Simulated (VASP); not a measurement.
# MnO2 (P4_2/mnm) in VASP: further runs

MnO2 is run at these levels: r2SCAN; tasks: single point.

Program: VASP 6.6.1. These are calculated values, not measurements. Logs are shortened: lines on timing, memory, paths and dates and some standing lists are left out, and cuts for length are marked.

## (1) The cell of the first run

The structure is tetragonal, space group P4_2/mnm (No. 136). Conventional cell: a = 4.400 Å, b = 4.400 Å, c = 2.867 Å, α = 90.00°, β = 90.00°, γ = 90.00°. Within 2.5 Å of Mn (site symmetry mmm) lie 6 O at 1.88 to 1.90 Å. Within 2.5 Å of O (site symmetry m2m) lie 3 Mn at 1.88 to 1.90 Å and 1 O at 2.43 Å.

## (2) Single point, r2SCAN, collinear spin, ferromagnetic start

Input file POSCAR:

```
MnO2
1.0
    4.4004184607      0.0000000000      0.0000000000
    0.0000000000      4.4004184607      0.0000000000
    0.0000000000      0.0000000000      2.8670779400
Mn O
2 4
Direct
    0.5000000000      0.5000000000      0.5000000000
    0.0000000000      0.0000000000      0.0000000000
    0.8049161500      0.1950838500      0.5000000000
    0.6950838500      0.6950838500      0.0000000000
    0.1950838500      0.8049161500      0.5000000000
    0.3049161500      0.3049161500      0.0000000000
```

Input file INCAR.step1:

```
SYSTEM = MnO2
PREC = Accurate
ENCUT = 520
ISMEAR = -1
SIGMA = 0.05
LREAL = .FALSE.
LASPH = .TRUE.
NELM = 150
ISPIN = 2
MAGMOM = 4 4 0 0 0 0
LMAXMIX = 4
NBANDS = 38
GGA = PE
ALGO = Normal
EDIFF = 1E-4
LWAVE = .TRUE.
LCHARG = .FALSE.
```

Input file INCAR.step2:

```
SYSTEM = MnO2
PREC = Accurate
ENCUT = 520
EDIFF = 1E-6
ISMEAR = -1
SIGMA = 0.05
LREAL = .FALSE.
LASPH = .TRUE.
NELM = 150
ALGO = Normal
ISIF = 2
LWAVE = .FALSE.
LCHARG = .FALSE.
ISPIN = 2
MAGMOM = 4 4 0 0 0 0
LORBIT = 11
LMAXMIX = 4
METAGGA = R2SCAN
LMIXTAU = .TRUE.
NBANDS = 38
ISTART = 1
```

Input file KPOINTS:

```
regular mesh
0
G
  5 5 7
  0 0 0
```

Potentials or basis: VASP PAW PBE potentials, release 64 (Mn_pv, O).

On the command line:

```console
$ cat potpaw_PBE.64/Mn_pv/POTCAR potpaw_PBE.64/O/POTCAR > POTCAR
$ cp INCAR.step1 INCAR
$ mpirun -np 1 vasp_std > vasp.out
$ cp INCAR.step2 INCAR
$ mpirun -np 1 vasp_std > vasp.out
```

OUTCAR:

```text
SYSTEM = MnO2
   PREC = Accurate
   ENCUT = 520
   EDIFF = 1E-6
   ISMEAR = -1
   LREAL = .FALSE.
   LASPH = .TRUE.
   NELM = 150
   ISIF = 2
   ISPIN = 2
   LORBIT = 11
   METAGGA = R2SCAN
   ISTART = 1

 ion  position               nearest neighbor table
   1  0.500  0.500  0.500-   4 1.88   6 1.88   4 1.88   6 1.88   5 1.90   3 1.90
   2  0.000  0.000  0.000-   3 1.88   5 1.88   3 1.88   5 1.88   4 1.90   6 1.90
   3  0.805  0.195  0.500-   2 1.88   2 1.88   1 1.90
   4  0.695  0.695  0.000-   1 1.88   1 1.88   2 1.90
   5  0.195  0.805  0.500-   2 1.88   2 1.88   1 1.90
   6  0.305  0.305  0.000-   1 1.88   1 1.88   2 1.90

  LATTYP: Found a simple tetragonal cell.
 ALAT       =     4.4004184607
 C/A-ratio  =     0.6515466576

  Lattice vectors:

 A1 = (   4.4004184607,   0.0000000000,   0.0000000000)
 A2 = (   0.0000000000,   4.4004184607,   0.0000000000)
 A3 = (   0.0000000000,   0.0000000000,   2.8670779400)

Analysis of symmetry for initial positions (statically):
=====================================================================
 Subroutine PRICEL returns:
 Original cell was already a primitive cell.

 Routine SETGRP: Setting up the symmetry group for a
 simple tetragonal supercell.

 Subroutine GETGRP returns: Found 16 space group operations
 (whereof  8 operations were pure point group operations)
 out of a pool of 16 trial point group operations.

The static configuration has the point symmetry D_2h.
 The point group associated with its full space group is D_4h.

Analysis of symmetry for dynamics (positions and initial velocities):
=====================================================================
 Subroutine PRICEL returns:
 Original cell was already a primitive cell.

 Routine SETGRP: Setting up the symmetry group for a
 simple tetragonal supercell.

 Subroutine GETGRP returns: Found 16 space group operations
 (whereof  8 operations were pure point group operations)
 out of a pool of 16 trial point group operations.

The dynamic configuration has the point symmetry D_2h.
 The point group associated with its full space group is D_4h.

Analysis of structural, dynamic, and magnetic symmetry:
=====================================================================
 Subroutine PRICEL returns:
 Original cell was already a primitive cell.

 Routine SETGRP: Setting up the symmetry group for a
 simple tetragonal supercell.

 Subroutine GETGRP returns: Found 16 space group operations
 (whereof  8 operations were pure point group operations)
 out of a pool of 16 trial point group operations.

The overall configuration has the point symmetry D_2h.
 The point group associated with its full space group is D_4h.

 Subroutine INISYM returns: Found 16 space group operations
 (whereof  8 operations are pure point group operations),
 and found     1 'primitive' translations

----------------------------------------------------------------------------------------

                                     Primitive cell

  volume of cell :      55.5172

  direct lattice vectors                    reciprocal lattice vectors
     4.400418461  0.000000000  0.000000000     0.227251115  0.000000000  0.000000000
     0.000000000  4.400418461  0.000000000     0.000000000  0.227251115  0.000000000
     0.000000000  0.000000000  2.867077940     0.000000000  0.000000000  0.348787170

  length of vectors
     4.400418461  4.400418461  2.867077940     0.227251115  0.227251115  0.348787170

  position of ions in fractional coordinates (direct lattice)
     0.500000000  0.500000000  0.500000000
     0.000000000  0.000000000  0.000000000
     0.804916150  0.195083850  0.500000000
     0.695083850  0.695083850  0.000000000
     0.195083850  0.804916150  0.500000000
     0.304916150  0.304916150  0.000000000

  ion indices of the primitive-cell ions
   primitive index   ion index
                 1           1
                 2           2
                 3           3
                 4           4
                 5           5
                 6           6

----------------------------------------------------------------------------------------

 KPOINTS: regular mesh

Automatic generation of k-mesh.
 Grid dimensions read from file:
 generate k-points for:    5    5    7

 Generating k-lattice:

  Cartesian coordinates                     Fractional coordinates (reciprocal lattice)
     0.045450223  0.000000000  0.000000000     0.200000000  0.000000000  0.000000000
     0.000000000  0.045450223  0.000000000     0.000000000  0.200000000  0.000000000
     0.000000000  0.000000000  0.049826739     0.000000000  0.000000000  0.142857143

  Length of vectors
     0.045450223  0.045450223  0.049826739

  Shift w.r.t. Gamma in fractional coordinates (k-lattice)
     0.000000000  0.000000000  0.000000000

 Subroutine IBZKPT returns following result:
 ===========================================

 Found     24 irreducible k-points:

 Following reciprocal coordinates:
            Coordinates               Weight
  0.000000  0.000000  0.000000      1.000000
  0.200000  0.000000  0.000000      4.000000
  0.400000  0.000000  0.000000      4.000000
  0.200000  0.200000  0.000000      4.000000
  0.400000  0.200000  0.000000      8.000000
  0.400000  0.400000  0.000000      4.000000
[... 16 lines left out ...]
  0.400000  0.200000  0.428571     16.000000
  0.400000  0.400000  0.428571      8.000000
   k-points           NKPTS =     24   k-points in BZ     NKDIM =     24   number of bands    NBANDS=     38
   number of dos      NEDOS =    301   number of ions     NIONS =      6
   total plane-waves  NPLWV =  31104
   dimension x,y,z NGX =    36 NGY =   36 NGZ =   24
   dimension x,y,z NGXF=    72 NGYF=   72 NGZF=   48
   ions per type =               2   4
   NGX,Y,Z   is equivalent  to a cutoff of  13.60, 13.60, 13.92 a.u.
   NGXF,Y,Z  is equivalent  to a cutoff of  27.20, 27.20, 27.83 a.u.
 SYSTEM =  MnO2
   PREC   = accura    normal or accurate (medium, high low for compatibility)
   ISTART =      1    job   : 0-new  1-cont  2-samecut
   ICHARG =      0    charge: 1-file 2-atom 10-const
   ISPIN  =      2    spin polarized calculation?
   LNONCOLLINEAR =      F non collinear calculations
   LSORBIT =      F    spin-orbit coupling
   LASPH  =      T    aspherical Exc in radial PAW
   ENCUT  =  520.0 eV  38.22 Ry    6.18 a.u.   8.18  8.18  5.33*2*pi/ulx,y,z
   NELM   =    150;   NELMIN=  2; NELMDL=  0     # of ELM steps
   EDIFF  = 0.1E-05   stopping-criterion for ELM
   LREAL  =      F    real-space projection
   EDIFFG = 0.1E-04   stopping-criterion for IOM
   NSW    =      0    number of steps for IOM
   IBRION =     -1    ionic relax: 0-MD 1-quasi-New 2-CG
   NFREE  =      0    steps in history (QN), initial steepest desc. (CG)
   ISIF   =      2    stress and relaxation
   ISYM   =      2    0-nonsym 1-usesym 2-fastsym
   POTIM  = 0.5000    time-step for ionic-motion
   TEBEG  =    0.0;   TEEND  =   0.0 temperature during run
   PSTRESS=    0.0 pullay stress
   NELECT =      50.0000    total number of electrons
   NUPDOWN=      -1.0000    fix difference up-down
   EMIN   =  10.00;   EMAX   =-10.00  energy-range for DOS
   EFERMI =   0.00;   METHOD = LEGACY
   ISMEAR =    -1;   SIGMA  =   0.05  broadening in eV -4-tet -1-fermi 0-gaus
   EFERMI_NEDOS =   21; number of points for ismear=-14 and -15
   IALGO  =     38    algorithm
   IMIX   =      4    mixing-type and parameters
     AMIX     =   0.40;   BMIX     =  1.00
     AMIX_MAG =   1.60;   BMIX_MAG =  1.00
  volume/ion in A,a.u.               =       9.25        62.44
  Fermi-wavevector in a.u.,A,eV,Ry     =   1.580965  2.987591 34.007101  2.499451
  Thomas-Fermi vector in A             =   2.681113
   LORBIT       =     11    0 simple, 1 ext, 2 COOP (PROOUT), +10 PAW based schemes
   METAGGA = R2SCAN    functional components
   LHFCALC =     F    Hartree Fock is set to
   AEXX    =    0.0000 exact exchange contribution
   IVDW    =     0    specifies the selected vdW correction
   LEPSILON=     F    determine dielectric tensor
   LRPA    =     F    only Hartree local field effects (RPA)
 spin polarized calculation
  energy-cutoff  :      520.00
  volume of cell :       55.52
 maximum number of plane-waves:      1510
 NGX is ok and might be reduce to    36

 number of electron      49.9999967 magnetization       6.0024494

 Free energy of the ion-electron system (eV)
  ---------------------------------------------------
  ext. energy  EPLUGINS =         0.00000000
  ---------------------------------------------------
  free energy    TOTEN  =       -65.40301696 eV

  energy without entropy =      -65.40249652  energy(sigma->0) =      -65.40275674

 E-fermi :   4.9135     XC(G=0): -12.8634

 val. band max:        4.8323199056   @ k =   0.0000   0.0000   0.0000
 cond. band min:       4.9617970150   @ k =   0.0000   0.0000   0.0000
 fundamental gap:      0.1294771094
 Fermi energy:         4.9135421249

 spin component 1

 k-point     1 :       0.0000    0.0000    0.0000
  band No.  band energies     occupation
      1     -47.9816      1.00000
      2     -47.9741      1.00000
      3     -47.9306      1.00000
      4     -47.9306      1.00000
      5     -47.8785      1.00000
      6     -47.8785      1.00000
[... 29 lines left out ...]
     36      19.2427      0.00000
     37      20.7470      0.00000

 k-point     2 :       0.2000    0.0000    0.0000
  band No.  band energies     occupation
      1     -47.9809      1.00000
      2     -47.9748      1.00000
      3     -47.9295      1.00000
      4     -47.9295      1.00000
      5     -47.8797      1.00000
      6     -47.8796      1.00000
[... 29 lines left out ...]
     36      19.2191      0.00000
     37      20.6913      0.00000
[... 838 lines left out ...]
     36      20.1820      0.00000
     37      21.2688      0.00000

 k-point    24 :       0.4000    0.4000    0.4286
  band No.  band energies     occupation
      1     -48.0790      1.00000
      2     -48.0788      1.00000
      3     -47.9111      1.00000
      4     -47.9110      1.00000
      5     -47.8746      1.00000
      6     -47.8746      1.00000
[... 29 lines left out ...]
     36      19.4536      0.00000
     37      21.0340      0.00000
 Fermi energy:         4.9135421249

 spin component 2

 k-point     1 :       0.0000    0.0000    0.0000
  band No.  band energies     occupation
      1     -43.9941      1.00000
      2     -43.9839      1.00000
      3     -43.9281      1.00000
      4     -43.9281      1.00000
      5     -43.8585      1.00000
      6     -43.8585      1.00000
[... 29 lines left out ...]
     36      20.4806      0.00000
     37      21.3035      0.00000

 k-point     2 :       0.2000    0.0000    0.0000
  band No.  band energies     occupation
      1     -43.9931      1.00000
      2     -43.9848      1.00000
      3     -43.9266      1.00000
      4     -43.9265      1.00000
      5     -43.8603      1.00000
      6     -43.8602      1.00000
[... 29 lines left out ...]
     36      20.3729      0.00000
     37      21.2505      0.00000
[... 838 lines left out ...]
     36      20.8441      0.00000
     37      22.0626      0.00000

 k-point    24 :       0.4000    0.4000    0.4286
  band No.  band energies     occupation
      1     -44.1173      1.00000
      2     -44.1171      1.00000
      3     -43.9002      1.00000
      4     -43.9000      1.00000
      5     -43.8545      1.00000
      6     -43.8545      1.00000
[... 29 lines left out ...]
     36      20.3770      0.00000
     37      21.5376      0.00000
 [bands above 37 left out]

------------------------ aborting loop because EDIFF is reached ----------------------------------------

  FORCE on cell =-STRESS in cart. coord.  units (eV):
  Direction    XX          YY          ZZ          XY          YZ          ZX
  --------------------------------------------------------------------------------------
  -------------------------------------------------------------------------------------
  Total        0.0990674      0.0990674      0.1002672      0.0000000      0.0000000      0.0000000
  in kB        2.8589985      2.8589985      2.8936242      0.0000000      0.0000000      0.0000000
  external PRESSURE =       2.8705404 kB  Pullay stress =       0.0000000 kB

 VOLUME and BASIS-vectors are now :
 -----------------------------------------------------------------------------
  energy-cutoff  :      520.00
  volume of cell :       55.52
      direct lattice vectors                 reciprocal lattice vectors
     4.400418461  0.000000000  0.000000000     0.227251115  0.000000000  0.000000000
     0.000000000  4.400418461  0.000000000     0.000000000  0.227251115  0.000000000
     0.000000000  0.000000000  2.867077940     0.000000000  0.000000000  0.348787170

 POSITION                                       TOTAL-FORCE (eV/Angst)
 -----------------------------------------------------------------------------------
      2.20021      2.20021      1.43354        -0.000000      0.000000      0.000000
      0.00000      0.00000      0.00000        -0.000000      0.000000      0.000000
      3.54197      0.85845      1.43354         0.012430     -0.012430     -0.000000
      3.05866      3.05866      0.00000        -0.012430     -0.012430     -0.000000
      0.85845      3.54197      1.43354        -0.012430      0.012430      0.000000
      1.34176      1.34176      0.00000         0.012430      0.012430      0.000000
 -----------------------------------------------------------------------------------
    total drift:                                0.000000      0.000000      0.000000

  FREE ENERGIE OF THE ION-ELECTRON SYSTEM (eV)
  ---------------------------------------------------
  free  energy   TOTEN  =       -65.4030169606 eV

  energy  without entropy=      -65.4024965248  energy(sigma->0) =      -65.40275674

 total charge

# of ion       s       p       d       tot
------------------------------------------
    1        0.382   6.468   4.828  11.677
    2        0.382   6.468   4.828  11.677
    3        1.573   3.500   0.000   5.073
    4        1.573   3.500   0.000   5.073
    5        1.573   3.500   0.000   5.073
    6        1.573   3.500   0.000   5.073
--------------------------------------------------
tot          7.057  26.936   9.655  43.649

 magnetization (x)

# of ion       s       p       d       tot
------------------------------------------
    1        0.016   0.028   2.765   2.808
    2        0.016   0.028   2.765   2.808
    3        0.001   0.054   0.000   0.055
    4        0.001   0.054   0.000   0.055
    5        0.001   0.054   0.000   0.055
    6        0.001   0.054   0.000   0.055
--------------------------------------------------
tot          0.035   0.272   5.529   5.837
```

It took 5.7 min on 1 thread of Intel Xeon Platinum 8259CL at 2.50GHz (Skylake/Cascade Lake), shared host; peak memory 0.25 GiB.

What came out:

| Item | Value |
| --- | --- |
| Free energy | -65.4030 eV |
| Pressure | 0.3 GPa |
| Largest force | 0.018 eV/Å |
| Band gap on the k mesh | 0.13 eV |
| Net moment | 6.00 μB per cell |
| Site moments | Mn +2.81; O +0.06 μB |
| Valence electrons inside the program's atomic spheres | Mn 11.68; O 5.07 |

Forces in eV/Å, atoms in the order of the input:
```
Mn   0.000  0.000  0.000
Mn   0.000  0.000  0.000
O    0.012 -0.012  0.000
O   -0.012 -0.012  0.000
O   -0.012  0.012  0.000
O    0.012  0.012  0.000
```

Caveat: the PAW data sets were made with another functional, which shifts forces and pressure a little; the run started ferromagnetic, and an antiferromagnetic order may lie lower in energy. A k mesh can miss the band edges.

(Part 1 of 3 ends here.)

The gap in the log of VASP goes by the Fermi energy; the results here count the filled bands.